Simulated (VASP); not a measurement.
# In2SbAs (P3m1) in VASP: further runs, part 2 of 3

VASP 6.6.1. The steps go on from the part before.

## 3. Single point, r2SCAN

The input, POSCAR:

```
In2SbAs
1.0
    4.4701911396      0.0000000000      0.0000000000
   -2.2350955698      3.8712990867      0.0000000000
    0.0000000000      0.0000000000      7.3600104585
As Sb In
1 1 2
Direct
    0.6666666667      0.3333333333      0.0008839945
    0.3333333333      0.6666666667      0.4975098338
    0.6666666667      0.3333333333      0.6403791116
    0.3333333333      0.6666666667      0.1112270602
```

The input, INCAR.step1:

```
SYSTEM = In2SbAs
PREC     = Accurate       ! precision mode
ENCUT    = 550            ! plane-wave cutoff, eV
ISMEAR   = -1             ! smearing method
SIGMA    = 0.02           ! smearing width, eV
LREAL    = .FALSE.        ! projectors in reciprocal space
LASPH    = .TRUE.         ! aspherical terms in the spheres
NELM     = 120            ! most SCF steps
NBANDS   = 26             ! bands
GGA      = PE             ! functional
ALGO     = Normal         ! electronic algorithm
EDIFF    = 1E-5           ! SCF threshold, eV
LWAVE    = .TRUE.         ! write WAVECAR
LCHARG   = .FALSE.        ! write CHGCAR
GGA_COMPAT= .FALSE.
```

The input, INCAR.step2:

```
SYSTEM = In2SbAs
PREC     = Accurate       ! precision mode
ENCUT    = 550            ! plane-wave cutoff, eV
EDIFF    = 1E-6           ! SCF threshold, eV
ISMEAR   = -1             ! smearing method
SIGMA    = 0.02           ! smearing width, eV
LREAL    = .FALSE.        ! projectors in reciprocal space
LASPH    = .TRUE.         ! aspherical terms in the spheres
NELM     = 120            ! most SCF steps
ALGO     = Normal         ! electronic algorithm
ISIF     = 2              ! what is computed and relaxed
LWAVE    = .FALSE.        ! write WAVECAR
LCHARG   = .FALSE.        ! write CHGCAR
METAGGA  = R2SCAN         ! meta-GGA
LMIXTAU  = .TRUE.       
NBANDS   = 26             ! bands
ISTART   = 1            
GGA_COMPAT= .FALSE.
```

The input, KPOINTS:

```
regular mesh
0
G
  6 6 2
  0 0 0
```

Potentials or basis: VASP PAW PBE potentials, release 64 (As, Sb, In_d).

Launch:

```sh
$ cat potpaw_PBE.64/As/POTCAR potpaw_PBE.64/Sb/POTCAR potpaw_PBE.64/In_d/POTCAR > POTCAR
$ cp INCAR.step1 INCAR
$ mpirun -np 1 vasp_std > vasp.out
$ cp INCAR.step2 INCAR
$ mpirun -np 1 vasp_std > vasp.out
```

OUTCAR:

```text
SYSTEM = In2SbAs
   PREC = Accurate
   ENCUT = 550
   EDIFF = 1E-6
   ISMEAR = -1
   LREAL = .FALSE.
   LASPH = .TRUE.
   NELM = 120
   ISIF = 2
   METAGGA = R2SCAN
   ISTART = 1

 ion  position               nearest neighbor table
   1  0.667  0.333  0.001-   3 2.65   4 2.71   4 2.71   4 2.71
   2  0.333  0.667  0.498-   3 2.79   3 2.79   3 2.79   4 2.84
   3  0.667  0.333  0.640-   1 2.65   2 2.79   2 2.79   2 2.79
   4  0.333  0.667  0.111-   1 2.71   1 2.71   1 2.71   2 2.84

  LATTYP: Found a hexagonal cell.
 ALAT       =     4.4701911396
 C/A-ratio  =     1.6464643745

  Lattice vectors:

 A1 = (   4.4701911396,   0.0000000000,   0.0000000000)
 A2 = (  -2.2350955698,   3.8712990867,   0.0000000000)
 A3 = (   0.0000000000,   0.0000000000,   7.3600104585)

Analysis of symmetry for initial positions (statically):
=====================================================================
 Subroutine PRICEL returns:
 Original cell was already a primitive cell.

 Routine SETGRP: Setting up the symmetry group for a
 hexagonal supercell.
[... 156 lines left out ...]
  free energy    TOTEN  =       -86.68071077 eV

  energy without entropy =      -86.67994061  energy(sigma->0) =      -86.68032569

 E-fermi :   4.5252     XC(G=0):  -9.2808

 val. band max:        4.5252242489   @ k =   0.0000   0.0000   0.0000
 cond. band min:       4.5252250054   @ k =   0.0000   0.0000   0.0000
 fundamental gap:      0.0000007565
 Fermi energy:         4.5252246490

 k-point     1 :       0.0000    0.0000    0.0000
  band No.  band energies     occupation
      1     -10.7893      2.00000
      2     -10.7202      2.00000
      3     -10.7202      2.00000
      4     -10.6343      2.00000
      5     -10.6343      2.00000
      6     -10.5681      2.00000
[... 395 lines left out ...]
     25      10.9310      0.00000
     26      11.5581      0.00000

------------------------ aborting loop because EDIFF is reached ----------------------------------------

  FORCE on cell =-STRESS in cart. coord.  units (eV):
  Direction    XX          YY          ZZ          XY          YZ          ZX
  --------------------------------------------------------------------------------------
  -------------------------------------------------------------------------------------
  Total        0.0383943      0.0383943     -0.0367447      0.0000000     -0.0000000     -0.0000000
  in kB        0.4829653      0.4829653     -0.4622145      0.0000000     -0.0000000     -0.0000000
  external PRESSURE =       0.1679053 kB  Pullay stress =       0.0000000 kB

 VOLUME and BASIS-vectors are now :
 -----------------------------------------------------------------------------
  energy-cutoff  :      550.00
  volume of cell :      127.37
      direct lattice vectors                 reciprocal lattice vectors
     4.470191140  0.000000000  0.000000000     0.223704081  0.129155611  0.000000000
    -2.235095570  3.871299087  0.000000000     0.000000000  0.258311223  0.000000000
     0.000000000  0.000000000  7.360010458     0.000000000  0.000000000  0.135869372

 POSITION                                       TOTAL-FORCE (eV/Angst)
 -----------------------------------------------------------------------------------
      2.23510      1.29043      0.00651        -0.000000     -0.000000      0.005613
     -0.00000      2.58087      3.66168         0.000000     -0.000000     -0.037547
      2.23510      1.29043      4.71320        -0.000000      0.000000      0.038256
     -0.00000      2.58087      0.81863         0.000000     -0.000000     -0.006322
 -----------------------------------------------------------------------------------
    total drift:                                0.000000      0.000000      0.000193

  FREE ENERGIE OF THE ION-ELECTRON SYSTEM (eV)
  ---------------------------------------------------
  free  energy   TOTEN  =       -86.6807107740 eV

  energy  without entropy=      -86.6799406052  energy(sigma->0) =      -86.68032569
```

OUTCAR.step1:

```text
SYSTEM = In2SbAs
   PREC = Accurate
   ENCUT = 550
   ISMEAR = -1
   LREAL = .FALSE.
   LASPH = .TRUE.
[... 622 lines left out ...]
     -0.00000      2.58087      3.66168         0.000000     -0.000000     -0.069649
      2.23510      1.29043      4.71320         0.000000      0.000000      0.026872
     -0.00000      2.58087      0.81863         0.000000     -0.000000      0.004493
 -----------------------------------------------------------------------------------
    total drift:                                0.000000     -0.000000      0.000088

  FREE ENERGIE OF THE ION-ELECTRON SYSTEM (eV)
  ---------------------------------------------------
  free  energy   TOTEN  =       -14.5177048259 eV

  energy  without entropy=      -14.5169346208  energy(sigma->0) =      -14.51731972
```

Run time: 3.2 min. Hardware: 1 thread of Intel Xeon (Emerald Rapids), shared host; peak memory 0.31 GiB.

What came out:

- Free energy: -86.6807 eV
- Pressure: 0.0 GPa
- Largest force: 0.038 eV/Å
- Band gap on the k mesh: zero (filled and empty bands touch)

Forces on the atoms (eV/Å):
```
As   0.000  0.000  0.006
Sb   0.000  0.000 -0.038
In   0.000  0.000  0.038
In   0.000  0.000 -0.006
```

Caveat: the k points lie up to 0.43 Å⁻¹ apart; semilocal functionals underestimate gaps, and a narrow one can read as zero; the PAW data sets were made with another functional, which shifts forces and pressure a little; spin-orbit coupling is left out, which moves the levels of the heavy elements.

## 4. Single point, PBE

The input, INCAR:

```
SYSTEM = In2SbAs
PREC     = Accurate       ! precision mode
ENCUT    = 500            ! plane-wave cutoff, eV
EDIFF    = 1E-6           ! SCF threshold, eV
ISMEAR   = -1             ! smearing method
SIGMA    = 0.02           ! smearing width, eV
LREAL    = .FALSE.        ! projectors in reciprocal space
LASPH    = .TRUE.         ! aspherical terms in the spheres
NELM     = 120            ! most SCF steps
ALGO     = Normal         ! electronic algorithm
ISIF     = 2              ! what is computed and relaxed
LWAVE    = .FALSE.        ! write WAVECAR
LCHARG   = .FALSE.        ! write CHGCAR
GGA      = PE             ! functional
NBANDS   = 26             ! bands
ISYM     = 0            
GGA_COMPAT= .FALSE.
```

The input, KPOINTS:

```
Automatic mesh
0
Gamma
  6 6 2
  0.5 0.5 0.5
```

POSCAR is that of step 3.

Potentials or basis: VASP PAW PBE potentials, release 64 (As, Sb, In_d).

Launch:

```sh
$ cat potpaw_PBE.64/As/POTCAR potpaw_PBE.64/Sb/POTCAR potpaw_PBE.64/In_d/POTCAR > POTCAR
$ mpirun -np 1 vasp_std > vasp.out
```

OUTCAR:

```text
SYSTEM = In2SbAs
   PREC = Accurate
   ENCUT = 500
   EDIFF = 1E-6
   ISMEAR = -1
   LREAL = .FALSE.
   LASPH = .TRUE.
   NELM = 120
   ISIF = 2
   GGA = PE
   ISYM = 0

 ion  position               nearest neighbor table
   1  0.667  0.333  0.001-   3 2.65   4 2.71   4 2.71   4 2.71
   2  0.333  0.667  0.498-   3 2.79   3 2.79   3 2.79   4 2.84
   3  0.667  0.333  0.640-   1 2.65   2 2.79   2 2.79   2 2.79
   4  0.333  0.667  0.111-   1 2.71   1 2.71   1 2.71   2 2.84

IMPORTANT INFORMATION: All symmetrisations will be switched off!
NOSYMM: (Re-)initialisation of all symmetry stuff for point group C_1.

----------------------------------------------------------------------------------------

                                     Primitive cell

  volume of cell :     127.3683

  direct lattice vectors                    reciprocal lattice vectors
     4.470191140  0.000000000  0.000000000     0.223704081  0.129155611  0.000000000
    -2.235095570  3.871299087  0.000000000     0.000000000  0.258311223  0.000000000
     0.000000000  0.000000000  7.360010458     0.000000000  0.000000000  0.135869372

  length of vectors
     4.470191140  4.470191140  7.360010458     0.258311223  0.258311223  0.135869372

[... 136 lines left out ...]
 fundamental gap:      0.7115264622
 Fermi energy:         4.8571713465

 k-point     1 :       0.0833    0.0833    0.2500
  band No.  band energies     occupation
      1     -10.1238      2.00000
      2     -10.0662      2.00000
      3     -10.0558      2.00000
      4      -9.9936      2.00000
      5      -9.9902      2.00000
      6      -9.8691      2.00000
[... 685 lines left out ...]
     25      11.5252      0.00000
     26      11.7466      0.00000

 [... further k-points ...]

------------------------ aborting loop because EDIFF is reached ----------------------------------------

  FORCE on cell =-STRESS in cart. coord.  units (eV):
  Direction    XX          YY          ZZ          XY          YZ          ZX
  --------------------------------------------------------------------------------------
  -------------------------------------------------------------------------------------
  Total        1.2230636      1.2230536      1.4200679     -0.0000142     -0.0000021     -0.0000005
  in kB       15.3850313     15.3849054     17.8631670     -0.0001783     -0.0000266     -0.0000067
  external PRESSURE =      16.2110345 kB  Pullay stress =       0.0000000 kB

 VOLUME and BASIS-vectors are now :
 -----------------------------------------------------------------------------
  energy-cutoff  :      500.00
  volume of cell :      127.37
      direct lattice vectors                 reciprocal lattice vectors
     4.470191140  0.000000000  0.000000000     0.223704081  0.129155611  0.000000000
    -2.235095570  3.871299087  0.000000000     0.000000000  0.258311223  0.000000000
     0.000000000  0.000000000  7.360010458     0.000000000  0.000000000  0.135869372

 POSITION                                       TOTAL-FORCE (eV/Angst)
 -----------------------------------------------------------------------------------
      2.23510      1.29043      0.00651         0.000000      0.000001      0.030093
     -0.00000      2.58087      3.66168        -0.000001      0.000001      0.018122
      2.23510      1.29043      4.71320         0.000000     -0.000000     -0.048560
     -0.00000      2.58087      0.81863         0.000000     -0.000002      0.000345
 -----------------------------------------------------------------------------------
    total drift:                                0.000001     -0.000004      0.000568

  FREE ENERGIE OF THE ION-ELECTRON SYSTEM (eV)
  ---------------------------------------------------
  free  energy   TOTEN  =       -14.4985071271 eV

  energy  without entropy=      -14.4985071259  energy(sigma->0) =      -14.49850713
```

stdout:

```text
POSCAR found type information on POSCAR AsSbIn
 POSCAR found :  3 types and       4 ions
 scaLAPACK will be used
 LDA part: xc-table for (Slater+PW92), standard interpolation
 POSCAR, INCAR and KPOINTS ok, starting setup
 FFT: planning ... GRIDC
 FFT: planning ... GRID_SOFT
 FFT: planning ... GRID
 WAVECAR not read
 entering main loop
```

It took 7.4 min on 1 thread of Intel Xeon (Emerald Rapids), shared host; peak memory 0.49 GiB.

Results:

```yaml
Free_energy: -14.4985 eV
Pressure: 1.6 GPa
Largest_force: 0.049 eV/Å
Band_gap_on_the_k_mesh: 0.71 eV
```

Forces in eV/Å, atoms in the order of the input:
```
As   0.000  0.000  0.030
Sb   0.000  0.000  0.018
In   0.000  0.000 -0.049
In   0.000  0.000  0.000
```

Caveat: semilocal functionals underestimate gaps, and a narrow one can read as zero; spin-orbit coupling is left out, which moves the levels of the heavy elements; a shifted mesh leaves out Γ, where band edges can lie.

## 5. Single point, PBEsol

The input, INCAR:

```
PREC     = Accurate       # precision mode
ENCUT    = 500            # plane-wave cutoff, eV
EDIFF    = 1E-6           # SCF threshold, eV
ISMEAR   = -1             # smearing method
SIGMA    = 0.02           # smearing width, eV
LREAL    = False          # projectors in reciprocal space
LASPH    = True           # aspherical terms in the spheres
NELM     = 120            # most SCF steps
ALGO     = Normal         # electronic algorithm
ISIF     = 2              # what is computed and relaxed
LWAVE    = False          # write WAVECAR
LCHARG   = False          # write CHGCAR
GGA      = PS             # functional
NBANDS   = 26             # bands
GGA_COMPAT= False
```

The input, KPOINTS:

```
regular mesh
0
Gamma
  6 6 2
```

POSCAR is that of step 4.

Launch:

```sh
$ cat potpaw_PBE.64/As/POTCAR potpaw_PBE.64/Sb/POTCAR potpaw_PBE.64/In_d/POTCAR > POTCAR
$ mpirun -np 1 vasp_std > vasp.out
```

It took 67 s on 1 thread of Intel Xeon 8481C, shared host; peak memory 0.26 GiB.

It converged, with:

* Free energy: -16.0576 eV
* Pressure: -0.7 GPa
* Largest force: 0.035 eV/Å
* Band gap on the k mesh: zero (filled and empty bands touch)

Forces in eV/Å, atoms in the order of the input:
```
As   0.000  0.000  0.016
Sb   0.000  0.000 -0.035
In   0.000  0.000  0.013
In   0.000  0.000  0.006
```

Stress tensor (GPa, compression positive):
```
-0.61  0.00  0.00
 0.00 -0.61  0.00
 0.00  0.00 -0.75
```

Levels at points of the mesh, in eV from the Fermi level:
| k point | band 15 | band 16 | band 17 | band 18 | band 19 | band 20 | band 21 | band 22 |
| --- | --- | --- | --- | --- | --- | --- | --- | --- |
| (0.00, 0.00, 0.00) | -1.33 | -0.98 | -0.35 | 0.00 | 0.00 | 0.62 | 3.03 | 3.03 |
| (0.50, 0.00, 0.00) | -3.49 | -2.46 | -2.08 | -1.08 | 0.99 | 1.64 | 3.14 | 3.93 |
| (0.00, 0.00, 0.50) | -1.14 | -1.14 | -0.32 | -0.32 | 0.18 | 1.40 | 3.64 | 3.64 |
| (0.50, 0.00, 0.50) | -2.17 | -2.13 | -1.86 | -1.57 | 0.74 | 1.04 | 2.43 | 2.64 |

Caveat: the k points lie up to 0.43 Å⁻¹ apart; semilocal functionals underestimate gaps, and a narrow one can read as zero; the PAW data sets were made with another functional, which shifts forces and pressure a little; spin-orbit coupling is left out, which moves the levels of the heavy elements.

(Continued in part 3 of 3.)

The gap in the log of VASP goes by the Fermi energy; the results here count the filled bands.